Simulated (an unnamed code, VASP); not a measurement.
# LiF in VASP and in the unnamed code

Contents of INCAR:

```
PREC = Accurate
ENCUT = 750
EDIFF = 1E-6
ISMEAR = 0
SIGMA = 0.02
LREAL = F
LASPH = T
NELM = 120
ALGO = Normal
ISIF = 2
LWAVE = F
LCHARG = F
GGA = PE
NBANDS = 12
GGA_COMPAT = F
```

Contents of KPOINTS:

```
Automatic mesh
0
Gamma
  10 10 10
```

POSCAR

```
LiF
1.0
    0.0000000000      2.0539042738      2.0539042738
    2.0539042738      0.0000000000      2.0539042738
    2.0539042738      2.0539042738      0.0000000000
Li F
1 1
Direct
    0.0000000000      0.0000000000      0.0000000000
    0.5000000000      0.5000000000      0.5000000000
```

Input for the unnamed code:

```yaml
crystal:
  lattice:
    - [0.0, 2.0539042738, 2.0539042738]
    - [2.0539042738, 0.0, 2.0539042738]
    - [2.0539042738, 2.0539042738, 0.0]
  atoms:
    - { symbol: Li, position: [0.0, 0.0, 0.0] }
    - { symbol: F, position: [0.5, 0.5, 0.5] }
basis:
  ecutwfc: 600.0
kpoints:
  mp_grid: { grid: [10, 10, 10] }
hamiltonian:
  xc: pbe
  pseudopotentials: { kind: paw }
scf:
  occupations: { method: gaussian, width: 0.02 }
output:
  forces: true
  stress: true
  eigenvalues: true
```

Alike in both runs: task single point; functional PBE; k mesh 10 × 10 × 10; occupations gaussian, width 0.02 eV; no spin polarisation.

```csv
,VASP,unnamed code
version,VASP 6.6.1,unnamed code
potentials or method,"VASP PAW PBE potentials, release 64 (Li_sv, F)","scalar-relativistic, plane waves, PAW"
plane-wave cutoff (eV),750,600
valence electrons in the cell,10,10
```

The unnamed code gave:

| Quantity | Value |
| --- | --- |
| gap on the k mesh at the Fermi level (eV) | 8.58 |
| least direct gap on the mesh (eV) | 8.58 |
| pressure (GPa) | -1.9 |

Q: Which values does VASP return?

A: gap on the k mesh at the Fermi level (eV): 8.57; least direct gap on the mesh (eV): 8.57; pressure (GPa): -2.5.

Cost of the runs:

|  | VASP | unnamed code |
| --- | --- | --- |
| wall time | not given | 0.93 s |
| run on | 1 core | 1 thread |
| processor | Intel Xeon Platinum 8259CL (Skylake/Cascade Lake) | Arm Neoverse V2 |
| launch command | `mpirun -np 1 vasp_std > vasp.out` | `dft run input.yaml --threads 1 --pin off --max-ram 3072MiB --backend cpu --events-out ev --progress --plain --runs-dir out` |

Each run was timed once on a host shared with other jobs, which can slow it. A time includes anything else that the run computed. The unnamed code was a development build.
